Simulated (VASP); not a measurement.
B2C3:

```xyz
5
Lattice="2.9578 0.0000 0.0000 -1.4789 2.5615 0.0000 0.0000 0.0000 4.6019" Properties=species:S:1:pos:R:3 pbc="T T T"
B     0.0000    1.7077    1.1275
B     1.4789    0.8538    3.4744
C     0.0000    0.0000    0.0000
C     0.0000    1.7077    2.9682
C     1.4789    0.8538    1.6337
```

| Property | Result |
| --- | --- |
| Program | VASP 6.6.1 |
| Task | relaxation of cell and atoms |
| Functional | PBE |
| Potentials or basis | VASP PAW PBE potentials, release 64 (B, C) |
| Cutoff | 600 eV |
| k mesh | 6 × 6 × 4 |
| Occupations | gaussian, width 0.1 eV |
| Spin | no spin polarisation |

At the start: pressure -16.3 GPa; volume 6.97 Å³/atom.

Task: Where does the relaxation end?

Result: Over 25 steps the energy falls by 653.3 meV/atom and the volume is 7.91 Å³/atom (+13.5 %); space group P-3m1 (No. 164, to 0.1 Å) before and after.

The path:
```
step  energy change (eV)  largest force (eV/Å)  pressure (GPa)  volume (Å³)
   1              0.0000                1.7687          -16.33        34.87
   2             -1.4551                1.2297           19.19        31.21
   3             -1.4890                1.0136           38.27        30.05
   4             -2.3813                1.1798           34.26        32.25
   5             -2.5819                0.9717           34.50        33.29
   6             -2.6554                0.1516           35.27        35.28
   7             -2.6220                1.6721          -22.46        44.82
   8             -3.1110                0.8399            1.04        39.64
   9             -3.1111                0.8252            1.59        39.55
  10             -3.1961                0.3917            0.41        39.29
  11             -3.2153                0.3891           -0.83        39.08
  12             -3.2290                0.3104           -0.41        38.84
  13             -3.2502                0.1240            0.85        38.11
  14             -3.2502                0.1235            0.97        38.06
  15             -3.2542                0.0860           -0.28        38.34
  16             -3.2555                0.0486           -1.44        38.62
  17             -3.2573                0.0357           -1.16        38.64
  18             -3.2611                0.0539           -0.29        38.72
  19             -3.2624                0.1172            1.52        38.87
  20             -3.2629                0.0811            0.89        38.82
  21             -3.2639                0.0704            0.64        38.95
  22             -3.2657                0.0402           -0.07        39.34
  23             -3.2640                0.0754           -1.50        40.12
  24             -3.2659                0.0246           -0.41        39.53
  25             -3.2664                0.0241            0.26        39.56
```

Final structure:
```cif
data_structure
_symmetry_space_group_name_H-M 'P 1'
_symmetry_Int_Tables_number 1
_cell_length_a 2.7220
_cell_length_b 2.7220
_cell_length_c 6.1658
_cell_angle_alpha 90.000
_cell_angle_beta 90.000
_cell_angle_gamma 120.000
_cell_volume 39.56
loop_
_atom_site_label
_atom_site_type_symbol
_atom_site_fract_x
_atom_site_fract_y
_atom_site_fract_z
_atom_site_occupancy
B1 B 0.33333 0.66667 0.27044 1
B2 B 0.66667 0.33333 0.72956 1
C1 C 0.00000 0.00000 0.00000 1
C2 C 0.33333 0.66667 0.73309 1
C3 C 0.66667 0.33333 0.26691 1
```

Caveat: the k points lie up to 0.44 Å⁻¹ apart in the final cell, too coarse for converged energies and pressures of a metal; a cell axis changed by over 15 % at a fixed basis, so the end point is rough.

The PBE cell relaxation behind this (5 atoms in its input) took 3.2 min on one MPI rank of Intel Xeon (Emerald Rapids). Command: `mpirun -np 1 vasp_std > vasp.out`. The host was shared with other jobs.
